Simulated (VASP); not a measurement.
# LiTiNF (an interface model) in VASP: single point with PBE

Aim: the single point of LiTiNF (an interface model) with PBE.

All numbers are computed with VASP 6.6.1; they aren't measurements. Logs are shortened: lines on timing, memory, paths and dates and some standing lists are left out, and cuts for length are marked.

## Step 1: The cell of the first run

The cell holds layers of an interface, 16 atoms: a = 2.876 Å, b = 2.876 Å, c = 26.984 Å, α = 90.00°, β = 90.00°, γ = 90.00°.

## Step 2: Single point, PBE

File INCAR:

```
SYSTEM = LiTiNF
PREC     = Accurate       ! precision mode
ENCUT    = 650            ! plane-wave cutoff, eV
EDIFF    = 1E-6           ! SCF threshold, eV
ISMEAR   = 1              ! smearing method
SIGMA    = 0.1            ! smearing width, eV
LREAL    = .False.        ! projectors in reciprocal space
LASPH    = .True.         ! aspherical terms in the spheres
NELM     = 120            ! most SCF steps
ALGO     = Normal         ! electronic algorithm
ISIF     = 2              ! what is computed and relaxed
LWAVE    = .False.        ! write WAVECAR
LCHARG   = .True.         ! write CHGCAR
LDIPOL   = .True.       
IDIPOL   = 3            
DIPOL    = 0.5 0.5 0.494
GGA      = PE             ! functional
LELF     = .True.         ! ELF
LVHAR    = .True.       
LVACPOTAV= .True.       
NBANDS   = 68             ! bands
GGA_COMPAT= .False.      
NELMDL   = -8
```

File KPOINTS:

```
regular mesh
0
Gamma
  18 18 1
  0 0 0
```

File POSCAR:

```
LiTiNF
1.0
    2.8758975614      0.0000000000      0.0000000000
    0.0000000000      2.8758975614      0.0000000000
    0.0000000000      0.0000000000     26.9836935973
Li F Ti N
4 4 4 4
Direct
    0.0000000000      0.0000000000      0.2240668979
    0.5000000000      0.5000000000      0.2974037193
    0.0000000000      0.0000000000      0.3728869631
    0.5000000000      0.5000000000      0.4494208710
    0.5000000000      0.5000000000      0.2216055809
    0.0000000000      0.0000000000      0.2977064032
    0.5000000000      0.5000000000      0.3730555759
    0.0000000000      0.0000000000      0.4482093854
    0.0000000000      0.0000000000      0.5360857518
    0.5000000000      0.5000000000      0.6117101072
    0.0000000000      0.0000000000      0.6930898642
    0.5000000000      0.5000000000      0.7688678170
    0.5000000000      0.5000000000      0.5299925168
    0.0000000000      0.0000000000      0.6131535211
    0.5000000000      0.5000000000      0.6927492445
    0.0000000000      0.0000000000      0.7762660235
```

Potentials or basis: VASP PAW PBE potentials, release 64 (Li_sv, F, Ti_sv, N).

Started as:

```sh
$ cat potpaw_PBE.64/Li_sv/POTCAR potpaw_PBE.64/F/POTCAR potpaw_PBE.64/Ti_sv/POTCAR potpaw_PBE.64/N/POTCAR > POTCAR
$ mpirun -np 1 vasp_std > vasp.out
```

OUTCAR:

```text
SYSTEM = LiTiNF
   PREC = Accurate
   ENCUT = 650
   EDIFF = 1E-6
   ISMEAR = 1
   LREAL = .False.
   LASPH = .True.
   NELM = 120
   ISIF = 2
   GGA = PE
   NELMDL = -8

 ion  position               nearest neighbor table
   1  0.000  0.000  0.224-   6 1.99   5 2.03   5 2.03   5 2.03   5 2.03
   2  0.500  0.500  0.297-   6 2.03   6 2.03   6 2.03   6 2.03   7 2.04   5 2.05
   3  0.000  0.000  0.373-   6 2.03   8 2.03   7 2.03   7 2.03   7 2.03   7 2.03
   4  0.500  0.500  0.449-   8 2.03   8 2.03   8 2.03   8 2.03   7 2.06  13 2.17
   5  0.500  0.500  0.222-   1 2.03   1 2.03   1 2.03   1 2.03   2 2.05
   6  0.000  0.000  0.298-   1 1.99   3 2.03   2 2.03   2 2.03   2 2.03   2 2.03
   7  0.500  0.500  0.373-   3 2.03   3 2.03   3 2.03   3 2.03   2 2.04   4 2.06
   8  0.000  0.000  0.448-   3 2.03   4 2.03   4 2.03   4 2.03   4 2.03   9 2.37
   9  0.000  0.000  0.536-  13 2.04  13 2.04  13 2.04  13 2.04  14 2.08   8 2.37  10 2.88  10 2.88
                            10 2.88  10 2.88
  10  0.500  0.500  0.612-  14 2.03  14 2.03  14 2.03  14 2.03  15 2.19  13 2.21   9 2.88   9 2.88
                             9 2.88   9 2.88
  11  0.000  0.000  0.693-  15 2.03  15 2.03  15 2.03  15 2.03  14 2.16  16 2.24  12 2.88  12 2.88
                            12 2.88  12 2.88
  12  0.500  0.500  0.769-  16 2.04  16 2.04  16 2.04  16 2.04  15 2.05  11 2.88  11 2.88  11 2.88
                            11 2.88
  13  0.500  0.500  0.530-   9 2.04   9 2.04   9 2.04   9 2.04   4 2.17  10 2.21
  14  0.000  0.000  0.613-  10 2.03  10 2.03  10 2.03  10 2.03   9 2.08  11 2.16
  15  0.500  0.500  0.693-  11 2.03  11 2.03  11 2.03  11 2.03  12 2.05  10 2.19
  16  0.000  0.000  0.776-  12 2.04  12 2.04  12 2.04  12 2.04  11 2.24

  LATTYP: Found a simple tetragonal cell.
 ALAT       =     2.8758975614
 C/A-ratio  =     9.3827033200

  Lattice vectors:

 A1 = (   2.8758975614,   0.0000000000,   0.0000000000)
 A2 = (   0.0000000000,   2.8758975614,   0.0000000000)
 A3 = (   0.0000000000,   0.0000000000,  26.9836935973)

Analysis of symmetry for initial positions (statically):
=====================================================================
 Subroutine PRICEL returns:
 Original cell was already a primitive cell.

 Routine SETGRP: Setting up the symmetry group for a
 simple tetragonal supercell.

 Subroutine GETGRP returns: Found  8 space group operations
 (whereof  8 operations were pure point group operations)
 out of a pool of 16 trial point group operations.

The static configuration has the point symmetry C_4v.

Analysis of symmetry for dynamics (positions and initial velocities):
=====================================================================
 Subroutine PRICEL returns:
 Original cell was already a primitive cell.

 Routine SETGRP: Setting up the symmetry group for a
 simple tetragonal supercell.

 Subroutine GETGRP returns: Found  8 space group operations
 (whereof  8 operations were pure point group operations)
 out of a pool of 16 trial point group operations.

The dynamic configuration has the point symmetry C_4v.

 Subroutine INISYM returns: Found  8 space group operations
 (whereof  8 operations are pure point group operations),
 and found     1 'primitive' translations

----------------------------------------------------------------------------------------

                                     Primitive cell

  volume of cell :     223.1764

  direct lattice vectors                    reciprocal lattice vectors
     2.875897561  0.000000000  0.000000000     0.347717531  0.000000000  0.000000000
     0.000000000  2.875897561  0.000000000     0.000000000  0.347717531  0.000000000
     0.000000000  0.000000000 26.983693597     0.000000000  0.000000000  0.037059419

  length of vectors
     2.875897561  2.875897561 26.983693597     0.347717531  0.347717531  0.037059419

  position of ions in fractional coordinates (direct lattice)
     0.000000000  0.000000000  0.224066898
     0.500000000  0.500000000  0.297403719
     0.000000000  0.000000000  0.372886963
     0.500000000  0.500000000  0.449420871
     0.500000000  0.500000000  0.221605581
     0.000000000  0.000000000  0.297706403
[... 8 lines left out ...]
     0.500000000  0.500000000  0.692749244
     0.000000000  0.000000000  0.776266023

  ion indices of the primitive-cell ions
   primitive index   ion index
                 1           1
                 2           2
                 3           3
                 4           4
                 5           5
                 6           6
[... 8 lines left out ...]
                15          15
                16          16

----------------------------------------------------------------------------------------

 KPOINTS: regular mesh

Automatic generation of k-mesh.
 Grid dimensions read from file:
 generate k-points for:   18   18    1

 Generating k-lattice:

  Cartesian coordinates                     Fractional coordinates (reciprocal lattice)
     0.019317641  0.000000000  0.000000000     0.055555556  0.000000000  0.000000000
     0.000000000  0.019317641  0.000000000     0.000000000  0.055555556  0.000000000
     0.000000000  0.000000000  0.037059419     0.000000000  0.000000000  1.000000000

  Length of vectors
     0.019317641  0.019317641  0.037059419

  Shift w.r.t. Gamma in fractional coordinates (k-lattice)
     0.000000000  0.000000000  0.000000000

 Subroutine IBZKPT returns following result:
 ===========================================

 Found     55 irreducible k-points:

 Following reciprocal coordinates:
            Coordinates               Weight
  0.000000  0.000000  0.000000      1.000000
  0.055556  0.000000  0.000000      4.000000
  0.111111  0.000000  0.000000      4.000000
  0.166667  0.000000  0.000000      4.000000
  0.222222  0.000000  0.000000      4.000000
  0.277778  0.000000  0.000000      4.000000
[... 16 lines left out ...]
  0.277778  0.111111  0.000000      8.000000
  0.333333  0.111111  0.000000      8.000000
 [... further k-points ...]
   k-points           NKPTS =     55   k-points in BZ     NKDIM =     55   number of bands    NBANDS=     68
   number of dos      NEDOS =    301   number of ions     NIONS =     16
   total plane-waves  NPLWV = 129024
   dimension x,y,z NGX =    24 NGY =   24 NGZ =  224
   dimension x,y,z NGXF=    48 NGYF=   48 NGZF=  448
   ions per type =               4   4   4   4
   NGX,Y,Z   is equivalent  to a cutoff of  13.87, 13.87, 13.80 a.u.
   NGXF,Y,Z  is equivalent  to a cutoff of  27.75, 27.75, 27.60 a.u.
 SYSTEM =  LiTiNF
   PREC   = accura    normal or accurate (medium, high low for compatibility)
   ISTART =      0    job   : 0-new  1-cont  2-samecut
   ICHARG =      2    charge: 1-file 2-atom 10-const
   ISPIN  =      1    spin polarized calculation?
   LNONCOLLINEAR =      F non collinear calculations
   LSORBIT =      F    spin-orbit coupling
   LASPH  =      T    aspherical Exc in radial PAW
   ENCUT  =  650.0 eV  47.77 Ry    6.91 a.u.   5.98  5.98 56.09*2*pi/ulx,y,z
   NELM   =    120;   NELMIN=  2; NELMDL= -8     # of ELM steps
   EDIFF  = 0.1E-05   stopping-criterion for ELM
   LREAL  =      F    real-space projection
   EDIFFG = 0.1E-04   stopping-criterion for IOM
   NSW    =      0    number of steps for IOM
   IBRION =     -1    ionic relax: 0-MD 1-quasi-New 2-CG
   NFREE  =      0    steps in history (QN), initial steepest desc. (CG)
   ISIF   =      2    stress and relaxation
   ISYM   =      2    0-nonsym 1-usesym 2-fastsym
   POTIM  = 0.5000    time-step for ionic-motion
   TEBEG  =    0.0;   TEEND  =   0.0 temperature during run
   PSTRESS=    0.0 pullay stress
   NELECT =     108.0000    total number of electrons
   NUPDOWN=      -1.0000    fix difference up-down
   EMIN   =  10.00;   EMAX   =-10.00  energy-range for DOS
   EFERMI =   0.00;   METHOD = LEGACY
   ISMEAR =     1;   SIGMA  =   0.10  broadening in eV -4-tet -1-fermi 0-gaus
   EFERMI_NEDOS =   21; number of points for ismear=-14 and -15
   IALGO  =     38    algorithm
   IMIX   =      4    mixing-type and parameters
     AMIX     =   0.40;   BMIX     =  1.00
     AMIX_MAG =   1.60;   BMIX_MAG =  1.00
  volume/ion in A,a.u.               =      13.95        94.13
  Fermi-wavevector in a.u.,A,eV,Ry     =   1.285287  2.428840 22.476306  1.651962
  Thomas-Fermi vector in A             =   2.417430
   LORBIT       =      0    0 simple, 1 ext, 2 COOP (PROOUT), +10 PAW based schemes
   GGA     = PE    functional components
   LHFCALC =     F    Hartree Fock is set to
   AEXX    =    0.0000 exact exchange contribution
   IVDW    =     0    specifies the selected vdW correction
   LEPSILON=     F    determine dielectric tensor
   LRPA    =     F    only Hartree local field effects (RPA)
 non-spin polarized calculation
 Methfessel and Paxton  Order N= 1 SIGMA  =   0.10
  energy-cutoff  :      650.00
  volume of cell :      223.18
 maximum number of plane-waves:      8476
 NGX is ok and might be reduce to    24
   NGX = 11   NGY = 11   NGZ =113

 dipolmoment           0.000000      0.000000     -0.003443 electrons x Angstroem

 number of electron     107.9999964 magnetization

 dipolmoment           0.000000      0.000000      0.037018 electrons x Angstroem

 Free energy of the ion-electron system (eV)
  ---------------------------------------------------
  ext. energy  EPLUGINS =         0.00000000
  ---------------------------------------------------
  free energy    TOTEN  =      -115.42709325 eV

  energy without entropy =     -115.42565222  energy(sigma->0) =     -115.42661291

 E-fermi :   4.4234     XC(G=0):  -7.8207

 val. band max:        4.4168055337   @ k =   0.1111   0.0000   0.0000
 cond. band min:       4.4240115864   @ k =   0.2778   0.2222   0.0000
 fundamental gap:      0.0072060527
 Fermi energy:         4.4233520806

 k-point     1 :       0.0000    0.0000    0.0000
  band No.  band energies     occupation
      1     -53.2437      2.00000
      2     -53.1944      2.00000
      3     -53.1251      2.00000
      4     -53.0723      2.00000
      5     -42.4970      2.00000
      6     -42.3998      2.00000
[... 58 lines left out ...]
     65       6.1538     -0.00000
     66       6.3316     -0.00000

 k-point     2 :       0.0556    0.0000    0.0000
  band No.  band energies     occupation
      1     -53.2413      2.00000
      2     -53.1921      2.00000
      3     -53.1239      2.00000
      4     -53.0716      2.00000
      5     -42.4963      2.00000
      6     -42.3990      2.00000
[... 58 lines left out ...]
     65       6.3547     -0.00000
     66       6.4229     -0.00000

 k-point     3 :       0.1111    0.0000    0.0000
  band No.  band energies     occupation
      1     -53.2343      2.00000
      2     -53.1852      2.00000
      3     -53.1205      2.00000
      4     -53.0698      2.00000
      5     -42.4946      2.00000
      6     -42.3968      2.00000
[... 1438 lines left out ...]
     65       7.1387      0.00000
     66       7.1703      0.00000

 k-point    24 :       0.3333    0.1111    0.0000
  band No.  band energies     occupation
      1     -53.1737      2.00000
      2     -53.1213      2.00000
      3     -53.0917      2.00000
      4     -53.0583      2.00000
      5     -42.4798      2.00000
      6     -42.3767      2.00000
[... 58 lines left out ...]
     65       7.1606      0.00000
     66       7.5275      0.00000

 [... further k-points ...]

 [bands above 66 left out]

------------------------ aborting loop because EDIFF is reached ----------------------------------------

  FORCE on cell =-STRESS in cart. coord.  units (eV):
  Direction    XX          YY          ZZ          XY          YZ          ZX
  --------------------------------------------------------------------------------------
  -------------------------------------------------------------------------------------
  Total       11.4439965     11.4439965     -0.2467211      0.0000000      0.0000000      0.0000000
  in kB       82.1561497     82.1561497     -1.7712039      0.0000000      0.0000000      0.0000000
  external PRESSURE =      54.1803652 kB  Pullay stress =       0.0000000 kB

 VOLUME and BASIS-vectors are now :
 -----------------------------------------------------------------------------
  energy-cutoff  :      650.00
  volume of cell :      223.18
      direct lattice vectors                 reciprocal lattice vectors
     2.875897561  0.000000000  0.000000000     0.347717531  0.000000000  0.000000000
     0.000000000  2.875897561  0.000000000     0.000000000  0.347717531  0.000000000
     0.000000000  0.000000000 26.983693597     0.000000000  0.000000000  0.037059419

 POSITION                                       TOTAL-FORCE (eV/Angst)
 -----------------------------------------------------------------------------------
      0.00000      0.00000      6.04615         0.000000      0.000000      0.001394
      1.43795      1.43795      8.02505        -0.000000     -0.000000     -0.015735
      0.00000      0.00000     10.06187         0.000000      0.000000     -0.004296
      1.43795      1.43795     12.12704         0.000000      0.000000     -0.006818
      1.43795      1.43795      5.97974         0.000000      0.000000      0.003572
      0.00000      0.00000      8.03322         0.000000     -0.000000      0.015307
[... 8 lines left out ...]
      1.43795      1.43795     18.69293         0.000000      0.000000     -0.013577
      0.00000      0.00000     20.94652         0.000000      0.000000     -0.027395
 -----------------------------------------------------------------------------------
    total drift:                                0.000000     -0.000000     -0.001495

  FREE ENERGIE OF THE ION-ELECTRON SYSTEM (eV)
  ---------------------------------------------------
  free  energy   TOTEN  =      -115.4270932544 eV

  energy  without entropy=     -115.4256522214  energy(sigma->0) =     -115.42661291

 vacuum level on the upper side and lower side of the slab         7.195         6.394
```

Wall time 77 min (1 thread of Intel Xeon 8259CL, shared host); peak memory 0.97 GiB.

What came out:

```yaml
Free_energy: -115.4271 eV
Largest_force: 0.099 eV/Å
Band_gap_on_the_k_mesh: zero (bands 54 and 55 overlap by 2.95 eV)
```

Forces in eV/Å, atoms in the order of the input:
```
Li   0.000  0.000  0.001
Li   0.000  0.000 -0.016
Li   0.000  0.000 -0.004
Li   0.000  0.000 -0.007
F    0.000  0.000  0.004
F    0.000  0.000  0.015
F    0.000  0.000 -0.003
F    0.000  0.000  0.017
Ti   0.000  0.000 -0.071
Ti   0.000  0.000 -0.051
Ti   0.000  0.000  0.099
Ti   0.000  0.000  0.041
N    0.000  0.000  0.023
N    0.000  0.000 -0.007
N    0.000  0.000 -0.014
N    0.000  0.000 -0.027
```

Levels at points of the mesh, in eV from the Fermi level:
```csv
k point,band 52,band 53,band 54,band 55,band 56,band 57
"(0.00, 0.00, 0.00)",-2.17,-1.97,-1.97,-1.54,-1.02,-0.09
"(0.50, 0.00, 0.00)",-4.83,1.18,1.40,1.43,1.64,1.75
"(0.50, 0.50, 0.00)",-2.92,-2.72,-2.72,-0.64,-0.64,1.68
```
